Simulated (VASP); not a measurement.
# BaAlSiH (Cm) in VASP: notebook

Runs on BaAlSiH. Level: LDA. Tasks: single point.

All numbers are computed with VASP 6.6.1; they aren't measurements. Logs are shortened: lines on timing, memory, paths and dates and some standing lists are left out, and cuts for length are marked.

## 1. The cell of the first run

It takes space group Cm (No. 8, monoclinic). The conventional cell has a = 7.507 Å, b = 4.334 Å, c = 5.263 Å, α = 90.00°, β = 90.00°, γ = 90.00°. Ba (site symmetry m) has 3 H at 2.60 Å and 6 Al at 3.39 to 3.82 Å and 6 Si at 3.47 to 3.79 Å within 3.9 Å. Within 2.3 Å of Al (site symmetry m) lie 1 H at 1.74 Å. Si (site symmetry m) has 3 Al at 2.46 to 2.68 Å and 3 H at 3.30 Å within 3.3 Å. Within 2.3 Å of H (site symmetry m) lie 1 Al at 1.74 Å.

## 2. Single point, LDA (all Al atoms moved +0.150 Å, as atom 2 along Cartesian [0 1 0])

Contents of INCAR:

```
PREC = Accurate
ENCUT = 520
EDIFF = 1E-6
ISMEAR = 0
SIGMA = 0.05
LREAL = False
LASPH = True
NELM = 100
ALGO = Normal
ISIF = 2
LWAVE = False
LCHARG = False
GGA = CA
NBANDS = 17
```

Contents of KPOINTS:

```
Automatic mesh
0
Gamma
  9 9 6
```

Contents of POSCAR:

```
BaAlSiH
1.0
    4.3342275204      0.0000000000      0.0000000000
   -2.1671137602      3.7535511384      0.0000000000
    0.0000000000      0.0000000000      5.2625520000
Ba Al Si H
1 1 1 1
Direct
    1.0000000000      0.0000000000      0.0004360000
    0.6866477452      0.3732954904      0.4652480000
    0.3333333333      0.6666666667      0.5423070000
    0.6666666667      0.3333333333      0.1349100000
```

Potentials or basis: VASP PAW LDA potentials, release 64 (Ba_sv, Al, Si, H).

Started as:

```
$ cat potpaw_LDA.64/Ba_sv/POTCAR potpaw_LDA.64/Al/POTCAR potpaw_LDA.64/Si/POTCAR potpaw_LDA.64/H/POTCAR > POTCAR
$ mpirun -np 1 vasp_std > vasp.out
```

OUTCAR:

```text
PREC = Accurate
   ENCUT = 520
   EDIFF = 1E-6
   ISMEAR = 0
   LREAL = False
   LASPH = True
   NELM = 100
   ISIF = 2
   GGA = CA

 ion  position               nearest neighbor table
   1  0.000  0.000  0.000-   4 2.60   4 2.60   4 2.60   2 3.39   3 3.47   3 3.47   3 3.47   2 3.56
                             2 3.56   2 3.67   3 3.79   3 3.79   3 3.79   2 3.82   2 3.82
   2  0.687  0.373  0.465-   4 1.74   3 2.46   3 2.46   3 2.68   1 3.39   1 3.56   1 3.56   1 3.67
                             1 3.82   1 3.82
   3  0.333  0.667  0.542-   2 2.46   2 2.46   2 2.68   1 3.47   1 3.47   1 3.47   1 3.79   1 3.79
                             1 3.79
   4  0.667  0.333  0.135-   2 1.74   1 2.60   1 2.60   1 2.60

  LATTYP: Found a hexagonal cell.
 ALAT       =     4.3342275204
 C/A-ratio  =     1.2141845289

  Lattice vectors:

 A1 = (   4.3342275204,   0.0000000000,   0.0000000000)
 A2 = (  -2.1671137602,   3.7535511384,   0.0000000000)
 A3 = (   0.0000000000,   0.0000000000,   5.2625520000)

Analysis of symmetry for initial positions (statically):
=====================================================================
 Subroutine PRICEL returns:
 Original cell was already a primitive cell.

 Routine SETGRP: Setting up the symmetry group for a
 hexagonal supercell.

 Subroutine GETGRP returns: Found  2 space group operations
 (whereof  2 operations were pure point group operations)
 out of a pool of 24 trial point group operations.

The static configuration has the point symmetry C_1h.

Analysis of symmetry for dynamics (positions and initial velocities):
=====================================================================
 Subroutine PRICEL returns:
 Original cell was already a primitive cell.

 Routine SETGRP: Setting up the symmetry group for a
 hexagonal supercell.

 Subroutine GETGRP returns: Found  2 space group operations
 (whereof  2 operations were pure point group operations)
 out of a pool of 24 trial point group operations.

The dynamic configuration has the point symmetry C_1h.

 Subroutine INISYM returns: Found  2 space group operations
 (whereof  2 operations are pure point group operations),
 and found     1 'primitive' translations

----------------------------------------------------------------------------------------

                                     Primitive cell

  volume of cell :      85.6151

  direct lattice vectors                    reciprocal lattice vectors
     4.334227520  0.000000000  0.000000000     0.230721621  0.133207190  0.000000000
    -2.167113760  3.753551138  0.000000000     0.000000000  0.266414380  0.000000000
     0.000000000  0.000000000  5.262552000     0.000000000  0.000000000  0.190021875

  length of vectors
     4.334227520  4.334227520  5.262552000     0.266414380  0.266414380  0.190021875

  position of ions in fractional coordinates (direct lattice)
     0.000000000  0.000000000  0.000436000
     0.686647745  0.373295490  0.465248000
     0.333333333  0.666666667  0.542307000
     0.666666667  0.333333333  0.134910000

  ion indices of the primitive-cell ions
   primitive index   ion index
                 1           1
                 2           2
                 3           3
                 4           4

----------------------------------------------------------------------------------------

 KPOINTS: Automatic mesh

Automatic generation of k-mesh.
 Grid dimensions read from file:
 generate k-points for:    9    9    6

 Generating k-lattice:

  Cartesian coordinates                     Fractional coordinates (reciprocal lattice)
     0.025635736  0.014800799  0.000000000     0.111111111  0.000000000  0.000000000
     0.000000000  0.029601598  0.000000000     0.000000000  0.111111111  0.000000000
     0.000000000  0.000000000  0.031670313     0.000000000  0.000000000  0.166666667

  Length of vectors
     0.029601598  0.029601598  0.031670313

  Shift w.r.t. Gamma in fractional coordinates (k-lattice)
     0.000000000  0.000000000  0.000000000

 Subroutine IBZKPT returns following result:
 ===========================================

 Found    140 irreducible k-points:

 Following reciprocal coordinates:
            Coordinates               Weight
  0.000000  0.000000  0.000000      1.000000
  0.111111  0.000000  0.000000      4.000000
  0.000000  0.111111  0.000000      2.000000
  0.222222  0.000000  0.000000      4.000000
  0.000000  0.222222  0.000000      2.000000
  0.333333  0.000000  0.000000      4.000000
[... 16 lines left out ...]
 -0.222222 -0.444444  0.000000      4.000000
  0.444444  0.333333  0.000000      4.000000
 [... further k-points ...]
   k-points           NKPTS =    140   k-points in BZ     NKDIM =    140   number of bands    NBANDS=     17
   number of dos      NEDOS =    301   number of ions     NIONS =      4
   total plane-waves  NPLWV =  40960
   dimension x,y,z NGX =    32 NGY =   32 NGZ =   40
   dimension x,y,z NGXF=    64 NGYF=   64 NGZF=   80
   ions per type =               1   1   1   1
   NGX,Y,Z   is equivalent  to a cutoff of  12.27, 12.27, 12.64 a.u.
   NGXF,Y,Z  is equivalent  to a cutoff of  24.55, 24.55, 25.27 a.u.
 SYSTEM =  unknown system
   PREC   = accura    normal or accurate (medium, high low for compatibility)
   ISTART =      0    job   : 0-new  1-cont  2-samecut
   ICHARG =      2    charge: 1-file 2-atom 10-const
   ISPIN  =      1    spin polarized calculation?
   LNONCOLLINEAR =      F non collinear calculations
   LSORBIT =      F    spin-orbit coupling
   LASPH  =      T    aspherical Exc in radial PAW
   ENCUT  =  520.0 eV  38.22 Ry    6.18 a.u.   8.06  8.06  9.78*2*pi/ulx,y,z
   NELM   =    100;   NELMIN=  2; NELMDL= -5     # of ELM steps
   EDIFF  = 0.1E-05   stopping-criterion for ELM
   LREAL  =      F    real-space projection
   EDIFFG = 0.1E-04   stopping-criterion for IOM
   NSW    =      0    number of steps for IOM
   IBRION =     -1    ionic relax: 0-MD 1-quasi-New 2-CG
   NFREE  =      0    steps in history (QN), initial steepest desc. (CG)
   ISIF   =      2    stress and relaxation
   ISYM   =      2    0-nonsym 1-usesym 2-fastsym
   POTIM  = 0.5000    time-step for ionic-motion
   TEBEG  =    0.0;   TEEND  =   0.0 temperature during run
   PSTRESS=    0.0 pullay stress
   NELECT =      18.0000    total number of electrons
   NUPDOWN=      -1.0000    fix difference up-down
   EMIN   =  10.00;   EMAX   =-10.00  energy-range for DOS
   EFERMI =   0.00;   METHOD = LEGACY
   ISMEAR =     0;   SIGMA  =   0.05  broadening in eV -4-tet -1-fermi 0-gaus
   EFERMI_NEDOS =   21; number of points for ismear=-14 and -15
   IALGO  =     38    algorithm
   IMIX   =      4    mixing-type and parameters
     AMIX     =   0.40;   BMIX     =  1.00
     AMIX_MAG =   1.60;   BMIX_MAG =  1.00
  volume/ion in A,a.u.               =      21.40       144.44
  Fermi-wavevector in a.u.,A,eV,Ry     =   0.973454  1.839562 12.893058  0.947613
  Thomas-Fermi vector in A             =   2.103835
   LORBIT       =      0    0 simple, 1 ext, 2 COOP (PROOUT), +10 PAW based schemes
   GGA     = CA    functional components
   LHFCALC =     F    Hartree Fock is set to
   AEXX    =    0.0000 exact exchange contribution
   IVDW    =     0    specifies the selected vdW correction
   LEPSILON=     F    determine dielectric tensor
   LRPA    =     F    only Hartree local field effects (RPA)
 non-spin polarized calculation
 Gauss-broadening in eV      SIGMA  =   0.05
  energy-cutoff  :      520.00
  volume of cell :       85.62
 maximum number of plane-waves:      2319
   NGX = 17   NGY = 17   NGZ = 19

 number of electron      18.0000002 magnetization

 Free energy of the ion-electron system (eV)
  ---------------------------------------------------
  ext. energy  EPLUGINS =         0.00000000
  ---------------------------------------------------
  free energy    TOTEN  =       -17.70640029 eV

  energy without entropy =      -17.70640028  energy(sigma->0) =      -17.70640028

 E-fermi :   3.9072     XC(G=0):  -9.3446

 val. band max:        3.7517917030   @ k =   0.0000   0.0000   0.5000
 cond. band min:       4.0677307719   @ k =   0.0000   0.4444   0.1667
 fundamental gap:      0.3159390689
 Fermi energy:         3.9071526216

 k-point     1 :       0.0000    0.0000    0.0000
  band No.  band energies     occupation
      1     -23.7862      2.00000
      2      -9.1931      2.00000
      3      -8.8288      2.00000
      4      -8.8116      2.00000
      5      -5.2194      2.00000
      6      -0.5141      2.00000
[... 9 lines left out ...]
     16       7.9238      0.00000
     17       7.9536      0.00000

 k-point     2 :       0.1111    0.0000    0.0000
  band No.  band energies     occupation
      1     -23.7806      2.00000
      2      -9.1782      2.00000
      3      -8.9113      2.00000
      4      -8.8394      2.00000
      5      -5.0666      2.00000
      6      -0.5834      2.00000
[... 9 lines left out ...]
     16       8.0229      0.00000
     17       8.2983      0.00000

 k-point     3 :       0.0000    0.1111    0.0000
  band No.  band energies     occupation
      1     -23.7805      2.00000
      2      -9.1778      2.00000
      3      -8.9251      2.00000
      4      -8.8276      2.00000
      5      -5.0675      2.00000
      6      -0.5764      2.00000
[... 9 lines left out ...]
     16       8.1299      0.00000
     17       8.1420      0.00000

 k-point     4 :       0.2222    0.0000    0.0000
  band No.  band energies     occupation
      1     -23.7661      2.00000
      2      -9.1624      2.00000
      3      -9.1078      2.00000
      4      -8.8797      2.00000
      5      -4.6509      2.00000
      6      -0.8797      2.00000
[... 9 lines left out ...]
     16       8.9486      0.00000
     17       9.1090      0.00000
[... 343 lines left out ...]
      1     -23.7339      2.00000
      2      -9.4226      2.00000
      3      -9.1294      2.00000
      4      -9.0415      2.00000
      5      -3.2188      2.00000
      6      -1.9806      2.00000
[... 9 lines left out ...]
     16      10.1567      0.00000
     17      10.7668      0.00000

 k-point    23 :      -0.2222   -0.4444    0.0000
  band No.  band energies     occupation
      1     -23.7338      2.00000
      2      -9.4367      2.00000
      3      -9.1194      2.00000
      4      -9.0405      2.00000
      5      -3.2839      2.00000
      6      -1.8483      2.00000
[... 9 lines left out ...]
     16      10.1568      0.00000
     17      10.7603      0.00000

 k-point    24 :       0.4444    0.3333    0.0000
  band No.  band energies     occupation
      1     -23.7340      2.00000
      2      -9.4115      2.00000
      3      -9.1389      2.00000
      4      -9.0414      2.00000
      5      -3.1559      2.00000
      6      -2.0987      2.00000
[... 9 lines left out ...]
     16      10.2761      0.00000
     17      10.8244      0.00000

 [... further k-points ...]
[... 5 lines left out ...]
  --------------------------------------------------------------------------------------
  -------------------------------------------------------------------------------------
  Total       -1.3510584     -1.5556304     -1.6468833      0.0000000      0.0480938      0.0000000
  in kB      -25.2833296    -29.1116333    -30.8193132      0.0000000      0.9000145      0.0000000
  external PRESSURE =     -28.4047587 kB  Pullay stress =       0.0000000 kB

 VOLUME and BASIS-vectors are now :
 -----------------------------------------------------------------------------
  energy-cutoff  :      520.00
  volume of cell :       85.62
      direct lattice vectors                 reciprocal lattice vectors
     4.334227520  0.000000000  0.000000000     0.230721621  0.133207190  0.000000000
    -2.167113760  3.753551138  0.000000000     0.000000000  0.266414380  0.000000000
     0.000000000  0.000000000  5.262552000     0.000000000  0.000000000  0.190021875

 POSITION                                       TOTAL-FORCE (eV/Angst)
 -----------------------------------------------------------------------------------
      0.00000      0.00000      0.00229         0.000000      0.190797      0.014917
      2.16711      1.40118      2.44839        -0.000000     -1.022395     -0.026447
     -0.00000      2.50237      2.85392        -0.000000      0.795684      0.058172
      2.16711      1.25118      0.70997        -0.000000      0.035914     -0.046642
 -----------------------------------------------------------------------------------
    total drift:                               -0.000000      0.000019     -0.000168

  FREE ENERGIE OF THE ION-ELECTRON SYSTEM (eV)
  ---------------------------------------------------
  free  energy   TOTEN  =       -17.7064002870 eV

  energy  without entropy=      -17.7064002795  energy(sigma->0) =      -17.70640028
```

Run time: 2.4 min. Hardware: 1 thread of Intel Xeon Platinum 8488C (Sapphire Rapids), shared host; peak memory 0.34 GiB.

Results:

* Free energy: -17.7064 eV
* Pressure: -2.8 GPa
* Largest force: 1.023 eV/Å
* Band gap on the k mesh: 0.32 eV (least direct gap 1.13 eV)

Forces on the atoms (eV/Å):
```
Ba   0.000  0.191  0.015
Al   0.000 -1.022 -0.026
Si   0.000  0.796  0.058
H    0.000  0.036 -0.047
```

Caveat: the cell differs from its parent crystal (all Al atoms moved +0.150 Å, as atom 2 along Cartesian [0 1 0]); spin-orbit coupling is left out, which moves the levels of the heavy elements; forces of over 1 eV/Å act on the atoms, so gaps and moduli don't describe the material at rest.

[end of part 1 of 2]
